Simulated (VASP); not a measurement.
# B16P16O (a cell with a defect) in VASP: single point with r2SCAN

Aim: the single point of B16P16O (a cell with a defect) with r2SCAN.

All numbers are computed with VASP 6.6.1; they aren't measurements. Logs are shortened: lines on timing, memory, paths and dates and some standing lists are left out, and cuts for length are marked.

**1. The cell of the first run**

The cell holds a defect, 33 atoms: a = 7.878 Å, b = 7.878 Å, c = 7.878 Å, α = 109.47°, β = 109.47°, γ = 109.47°.

**2. Single point, r2SCAN**

File POSCAR:

```
B16P16O
1.0
   -4.5480984000      4.5480984000     -4.5480984000
    4.5480984000      4.5480984000      4.5480984000
    4.5480984000     -4.5480984000     -4.5480984000
B P O
16 16 1
Direct
    0.0036458700     -0.0005599500      0.0013993000
   -0.0073513200      0.2380431700      0.7482582700
   -0.0048161500      0.4969669100      0.4940723400
    0.0041685400      0.7482990400      0.2530048000
    0.2462336500     -0.0017125800      0.7455573100
    0.2539514900      0.2492068200      0.5020038300
    0.2451535800      0.4919397000      0.2508557600
    0.2701966700      0.7480915700      0.0010498300
    0.5017586100      0.0058166500      0.5095266900
    0.5026975300      0.2595392000      0.2595747500
    0.4978481900      0.4921135900      0.0005929300
    0.4989366600      0.7480913200      0.7453914500
    0.7510857700      0.0028167300      0.2551657100
    0.7531145500      0.2476837400      0.0011662400
    0.7523277900      0.4975932100      0.7505778300
    0.7530913400      0.7484222600      0.5007517400
   -0.0018826300     -0.0053657800      0.7483879200
    0.0047657500      0.2516018600      0.5045170500
   -0.0017394400      0.4955188800      0.2486081200
    0.0067183800      0.7486140800      0.0019051800
    0.2508513500      0.0010044800      0.5019278300
    0.2505842600      0.2491360900      0.2537167100
    0.2346713500      0.4746939000     -0.0023829200
    0.2386564400      0.7469070300      0.7323926800
    0.5083134600      0.0248552800      0.2755081600
    0.5010405200      0.2440245500      0.0013581700
    0.5023489000      0.4956180200      0.7486617100
    0.5004620200      0.7483472100      0.4962541800
    0.7553601700      0.0011886300      0.0010246800
    0.7504433900      0.2483263100      0.7536874900
    0.7516631400      0.5021877700      0.5022369700
    0.7561281100      0.7479451900      0.2544620100
    0.4660386100      0.7556191000      0.0190291200
```

File INCAR.step1:

```
SYSTEM = B16P16O
  PREC = Accurate
  ENCUT = 580
  ISMEAR = -1
  SIGMA = 0.01
  LREAL = Auto
  LASPH = .TRUE.
  NELM = 120
  NELECT = 136.0
  NBANDS = 89
  GGA = PE
  ALGO = Normal
  EDIFF = 1E-5
  LWAVE = .TRUE.
  LCHARG = .FALSE.
  GGA_COMPAT = .FALSE.
```

File INCAR.step2:

```
SYSTEM = B16P16O
  PREC = Accurate
  ENCUT = 580
  EDIFF = 1E-6
  ISMEAR = -1
  SIGMA = 0.01
  LREAL = Auto
  LASPH = .TRUE.
  NELM = 120
  ALGO = Normal
  ISIF = 2
  LWAVE = .FALSE.
  LCHARG = .FALSE.
  METAGGA = R2SCAN
  LMIXTAU = .TRUE.
  NELECT = 136.0
  NBANDS = 89
  ISTART = 1
  GGA_COMPAT = .FALSE.
```

File KPOINTS:

```
Automatic mesh
0
Gamma
  1 1 1
  0.25 0.25 0.25
```

Potentials or basis: VASP PAW PBE potentials, release 64 (B, P, O).

Launch:

```sh
$ cat potpaw_PBE.64/B/POTCAR potpaw_PBE.64/P/POTCAR potpaw_PBE.64/O/POTCAR > POTCAR
$ cp INCAR.step1 INCAR
$ mpirun -np 1 vasp_std > vasp.out
$ cp INCAR.step2 INCAR
$ mpirun -np 1 vasp_std > vasp.out
```

OUTCAR:

```text
SYSTEM = B16P16O
   PREC = Accurate
   ENCUT = 580
   EDIFF = 1E-6
   ISMEAR = -1
   LREAL = Auto
   LASPH = .TRUE.
   NELM = 120
   ISIF = 2
   METAGGA = R2SCAN
   NELECT = 136.0
   ISTART = 1

 ion  position               nearest neighbor table
   1  0.004  0.999  0.001-  29 1.96  17 1.97  22 1.97  20 1.99
   2  0.993  0.238  0.748-  23 1.91  17 1.93  30 1.95  18 1.99
   3  0.995  0.497  0.494-  24 1.92  19 1.94  31 1.95  18 1.99
   4  0.004  0.748  0.253-  32 1.96  19 1.96  21 1.97  20 1.99
   5  0.246  0.998  0.746-  24 1.93  21 1.94  17 1.95  26 1.99
   6  0.254  0.249  0.502-  21 1.95  22 1.95  27 1.95  18 1.98
   7  0.245  0.492  0.251-  23 1.93  22 1.93  19 1.95  28 1.99
   8  0.270  0.748  0.001-  33 1.48  24 2.04  23 2.07  20 2.08  25 2.09
   9  0.502  0.006  0.510-  25 1.91  30 1.93  21 1.94  28 1.99
  10  0.503  0.260  0.260-  25 1.91  31 1.93  22 1.94  26 1.99
  11  0.498  0.492  0.001-  26 1.96  27 2.01  32 2.02  23 2.02
  12  0.499  0.748  0.745-  28 1.97  27 2.01  29 2.01  24 2.02
  13  0.751  0.003  0.255-  18 1.97  29 2.01  32 2.02  25 2.03  33 2.04
  14  0.753  0.248  0.001-  19 1.94  30 1.94  29 1.95  26 1.98
  15  0.752  0.498  0.751-  27 1.96  31 1.97  30 1.97  20 1.99
  16  0.753  0.748  0.501-  31 1.94  17 1.94  32 1.95  28 1.98
  17  0.998  0.995  0.748-   2 1.93  16 1.94   5 1.95   1 1.97
  18  0.005  0.252  0.505-  13 1.97   6 1.98   3 1.99   2 1.99
  19  0.998  0.496  0.249-   3 1.94  14 1.94   7 1.95   4 1.96
  20  0.007  0.749  0.002-   1 1.99   4 1.99  15 1.99   8 2.08
  21  0.251  0.001  0.502-   5 1.94   9 1.94   6 1.95   4 1.97
  22  0.251  0.249  0.254-   7 1.93  10 1.94   6 1.95   1 1.97
  23  0.235  0.475  0.998-   2 1.91   7 1.93  11 2.02   8 2.07  33 2.26
  24  0.239  0.747  0.732-   3 1.92   5 1.93  12 2.02   8 2.04  33 2.33
  25  0.508  0.025  0.276-  10 1.91   9 1.91  13 2.03   8 2.09  33 2.22
  26  0.501  0.244  0.001-  11 1.96  14 1.98   5 1.99  10 1.99
  27  0.502  0.496  0.749-   6 1.95  15 1.96  11 2.01  12 2.01
  28  0.500  0.748  0.496-  12 1.97  16 1.98   7 1.99   9 1.99
  29  0.755  0.001  0.001-  14 1.95   1 1.96  12 2.01  13 2.01
  30  0.750  0.248  0.754-   9 1.93  14 1.94   2 1.95  15 1.97
  31  0.752  0.502  0.502-  10 1.93  16 1.94   3 1.95  15 1.97
  32  0.756  0.748  0.254-  16 1.95   4 1.96  11 2.02  13 2.02  33 2.45
  33  0.466  0.756  0.019-   8 1.48  13 2.04  25 2.22  23 2.26  24 2.33  32 2.45

  LATTYP: Found a body centered cubic cell.
 ALAT       =     9.0961968000

  Lattice vectors:

 A1 = (  -4.5480984000,   4.5480984000,  -4.5480984000)
 A2 = (   4.5480984000,   4.5480984000,   4.5480984000)
 A3 = (   4.5480984000,  -4.5480984000,  -4.5480984000)

Analysis of symmetry for initial positions (statically):
=====================================================================
 Subroutine PRICEL returns:
 Original cell was already a primitive cell.

 Routine SETGRP: Setting up the symmetry group for a
 body centered cubic supercell.

 Subroutine GETGRP returns: Found  1 space group operations
 (whereof  1 operations were pure point group operations)
 out of a pool of 48 trial point group operations.

The static configuration has the point symmetry C_1 .

Analysis of symmetry for dynamics (positions and initial velocities):
=====================================================================
 Subroutine PRICEL returns:
 Original cell was already a primitive cell.

 Routine SETGRP: Setting up the symmetry group for a
 body centered cubic supercell.

 Subroutine GETGRP returns: Found  1 space group operations
 (whereof  1 operations were pure point group operations)
 out of a pool of 48 trial point group operations.

The dynamic configuration has the point symmetry C_1 .

 Subroutine INISYM returns: Found  1 space group operations
 (whereof  1 operations are pure point group operations),
 and found     1 'primitive' translations

----------------------------------------------------------------------------------------

                                     Primitive cell

  volume of cell :     376.3133

  direct lattice vectors                    reciprocal lattice vectors
    -4.548098400  4.548098400 -4.548098400     0.000000000  0.109936056 -0.109936056
     4.548098400  4.548098400  4.548098400     0.109936056  0.109936056  0.000000000
     4.548098400 -4.548098400 -4.548098400     0.109936056  0.000000000 -0.109936056

  length of vectors
     7.877537507  7.877537507  7.877537507     0.155473061  0.155473061  0.155473061

  position of ions in fractional coordinates (direct lattice)
     0.003645870  0.999440050  0.001399300
     0.992648680  0.238043170  0.748258270
     0.995183850  0.496966910  0.494072340
     0.004168540  0.748299040  0.253004800
     0.246233650  0.998287420  0.745557310
     0.253951490  0.249206820  0.502003830
[... 25 lines left out ...]
     0.756128110  0.747945190  0.254462010
     0.466038610  0.755619100  0.019029120

  ion indices of the primitive-cell ions
   primitive index   ion index
                 1           1
                 2           2
                 3           3
                 4           4
                 5           5
                 6           6
[... 25 lines left out ...]
                32          32
                33          33

----------------------------------------------------------------------------------------

 KPOINTS: Automatic mesh

Automatic generation of k-mesh.
 Grid dimensions read from file:
 generate k-points for:    1    1    1

 Generating k-lattice:

  Cartesian coordinates                     Fractional coordinates (reciprocal lattice)
     0.000000000  0.109936056 -0.109936056     1.000000000  0.000000000  0.000000000
     0.109936056  0.109936056  0.000000000     0.000000000  1.000000000  0.000000000
     0.109936056  0.000000000 -0.109936056     0.000000000  0.000000000  1.000000000

  Length of vectors
     0.155473061  0.155473061  0.155473061

  Shift w.r.t. Gamma in fractional coordinates (k-lattice)
     0.250000000  0.250000000  0.250000000

 Subroutine IBZKPT returns following result:
 ===========================================

 Found      1 irreducible k-points:

 Following reciprocal coordinates:
            Coordinates               Weight
  0.250000  0.250000  0.250000      2.000000
   k-points           NKPTS =      1   k-points in BZ     NKDIM =      1   number of bands    NBANDS=     89
   number of dos      NEDOS =    301   number of ions     NIONS =     33
   total plane-waves  NPLWV = 262144
   dimension x,y,z NGX =    64 NGY =   64 NGZ =   64
   dimension x,y,z NGXF=   128 NGYF=  128 NGZF=  128
   ions per type =              16  16   1
   NGX,Y,Z   is equivalent  to a cutoff of  13.51, 13.51, 13.51 a.u.
   NGXF,Y,Z  is equivalent  to a cutoff of  27.01, 27.01, 27.01 a.u.
 SYSTEM =  B16P16O
   PREC   = accura    normal or accurate (medium, high low for compatibility)
   ISTART =      1    job   : 0-new  1-cont  2-samecut
   ICHARG =      0    charge: 1-file 2-atom 10-const
   ISPIN  =      1    spin polarized calculation?
   LNONCOLLINEAR =      F non collinear calculations
   LSORBIT =      F    spin-orbit coupling
   LASPH  =      T    aspherical Exc in radial PAW
   ENCUT  =  580.0 eV  42.63 Ry    6.53 a.u.  15.47 15.47 15.47*2*pi/ulx,y,z
   NELM   =    120;   NELMIN=  2; NELMDL=  0     # of ELM steps
   EDIFF  = 0.1E-05   stopping-criterion for ELM
   LREAL  =      T    real-space projection
   EDIFFG = 0.1E-04   stopping-criterion for IOM
   NSW    =      0    number of steps for IOM
   IBRION =     -1    ionic relax: 0-MD 1-quasi-New 2-CG
   NFREE  =      0    steps in history (QN), initial steepest desc. (CG)
   ISIF   =      2    stress and relaxation
   ISYM   =      2    0-nonsym 1-usesym 2-fastsym
   POTIM  = 0.5000    time-step for ionic-motion
   TEBEG  =    0.0;   TEEND  =   0.0 temperature during run
   PSTRESS=    0.0 pullay stress
   NELECT =     136.0000    total number of electrons
   NUPDOWN=      -1.0000    fix difference up-down
   EMIN   =  10.00;   EMAX   =-10.00  energy-range for DOS
   EFERMI =   0.00;   METHOD = LEGACY
   ISMEAR =    -1;   SIGMA  =   0.01  broadening in eV -4-tet -1-fermi 0-gaus
   EFERMI_NEDOS =   21; number of points for ismear=-14 and -15
   IALGO  =     38    algorithm
   IMIX   =      4    mixing-type and parameters
     AMIX     =   0.40;   BMIX     =  1.00
     AMIX_MAG =   1.60;   BMIX_MAG =  1.00
  volume/ion in A,a.u.               =      11.40        76.95
  Fermi-wavevector in a.u.,A,eV,Ry     =   1.166106  2.203620 18.501239  1.359803
  Thomas-Fermi vector in A             =   2.302623
   LORBIT       =      0    0 simple, 1 ext, 2 COOP (PROOUT), +10 PAW based schemes
   METAGGA = R2SCAN    functional components
   LHFCALC =     F    Hartree Fock is set to
   AEXX    =    0.0000 exact exchange contribution
   IVDW    =     0    specifies the selected vdW correction
   LEPSILON=     F    determine dielectric tensor
   LRPA    =     F    only Hartree local field effects (RPA)
 non-spin polarized calculation
  energy-cutoff  :      580.00
  volume of cell :      376.31
 maximum number of plane-waves:     11992
 NGX is ok and might be reduce to    64
   NGX = 31   NGY = 31   NGZ = 31

 number of electron     135.9999999 magnetization

 Free energy of the ion-electron system (eV)
  ---------------------------------------------------
  ext. energy  EPLUGINS =         0.00000000
  ---------------------------------------------------
  free energy    TOTEN  =      -259.86611347 eV

  energy without entropy =     -259.86611347  energy(sigma->0) =     -259.86611347

 E-fermi :   8.3055     XC(G=0): -11.6531

 val. band max:        8.0480842949   @ k =   0.2500   0.2500   0.2500
 cond. band min:       9.9838665222   @ k =   0.2500   0.2500   0.2500
 fundamental gap:      1.9357822272
 Fermi energy:         8.3055440513

 k-point     1 :       0.2500    0.2500    0.2500
  band No.  band energies     occupation
      1     -13.1948      2.00000
      2      -7.8150      2.00000
      3      -7.8112      2.00000
      4      -7.7474      2.00000
      5      -6.8725      2.00000
      6      -5.1662      2.00000
[... 72 lines left out ...]
     79      10.9837      0.00000
     80      11.2481      0.00000
 [bands above 80 left out]

------------------------ aborting loop because EDIFF is reached ----------------------------------------

  FORCE on cell =-STRESS in cart. coord.  units (eV):
  Direction    XX          YY          ZZ          XY          YZ          ZX
  --------------------------------------------------------------------------------------
  -------------------------------------------------------------------------------------
  Total       32.5217381     31.9326252     31.2306119      4.4998923      1.9786845     -2.7027824
  in kB      138.4633331    135.9551482    132.9662826     19.1585728      8.4243728    -11.5072651
  external PRESSURE =     135.7949213 kB  Pullay stress =       0.0000000 kB

 VOLUME and BASIS-vectors are now :
 -----------------------------------------------------------------------------
  energy-cutoff  :      580.00
  volume of cell :      376.31
      direct lattice vectors                 reciprocal lattice vectors
    -4.548098400  4.548098400 -4.548098400     0.000000000  0.109936056 -0.109936056
     4.548098400  4.548098400  4.548098400     0.109936056  0.109936056  0.000000000
     4.548098400 -4.548098400 -4.548098400     0.109936056  0.000000000 -0.109936056

 POSITION                                       TOTAL-FORCE (eV/Angst)
 -----------------------------------------------------------------------------------
      4.53533      4.55577      4.52261        -0.006047     -0.031839     -0.000192
     -0.02887      2.19416     -6.83517         0.016554      0.021279     -0.047623
     -0.01885      4.53936     -4.51303         0.003431      0.038017     -0.006109
      4.53507      2.27161      2.23369        -0.000310      0.004235      0.033430
      6.81128      2.26934      0.02955        -0.028099     -0.008455     -0.009774
      2.26158      0.00525     -2.30474         0.005314     -0.011389      0.006882
[... 25 lines left out ...]
      1.12010      5.68336     -1.19453         0.020654     -0.006568      0.035758
      1.40359      5.46967      1.23049         0.083959     -0.116237      0.112461
 -----------------------------------------------------------------------------------
    total drift:                                0.008004      0.006387      0.003653

  FREE ENERGIE OF THE ION-ELECTRON SYSTEM (eV)
  ---------------------------------------------------
  free  energy   TOTEN  =      -259.8661134725 eV

  energy  without entropy=     -259.8661134725  energy(sigma->0) =     -259.86611347
```

It took 12 min on 1 thread of Intel Xeon (Emerald Rapids), shared host; peak memory 0.65 GiB.

What came out:

| Quantity | Value |
| --- | --- |
| Free energy | -259.8661 eV |
| Largest force | 0.182 eV/Å |

Forces on the atoms (eV/Å):
```
B   -0.006 -0.032  0.000
B    0.017  0.021 -0.048
B    0.003  0.038 -0.006
B    0.000  0.004  0.033
B   -0.028 -0.008 -0.010
B    0.005 -0.011  0.007
B   -0.029  0.004  0.017
B   -0.045  0.078 -0.078
B   -0.003  0.037  0.006
B   -0.030 -0.019 -0.046
B   -0.007 -0.001  0.007
B   -0.021  0.011  0.022
B    0.018  0.018 -0.028
B    0.000 -0.003 -0.003
B    0.033  0.016 -0.013
B   -0.001  0.001 -0.020
P    0.000  0.008  0.042
P    0.000  0.015 -0.025
P   -0.011 -0.010 -0.005
P    0.024 -0.047  0.032
P    0.014 -0.001 -0.008
P    0.025  0.008 -0.016
P    0.013  0.010 -0.005
P   -0.001  0.013 -0.002
P   -0.053 -0.004  0.004
P   -0.020  0.001 -0.024
P    0.007 -0.004  0.013
P   -0.004  0.013 -0.014
P    0.005 -0.014  0.012
P   -0.006 -0.024 -0.030
P   -0.005  0.005  0.039
P    0.021 -0.007  0.036
O    0.084 -0.116  0.112
```

Caveat: the k points lie up to 0.98 Å⁻¹ apart, too coarse for converged energies, forces and pressures; the cell carries a net charge on a neutralising background, which shifts energy and pressure; the cell is charged against a uniform background, so pressure and absolute levels hang on convention; the PAW data sets were made with another functional, which shifts forces and pressure a little.
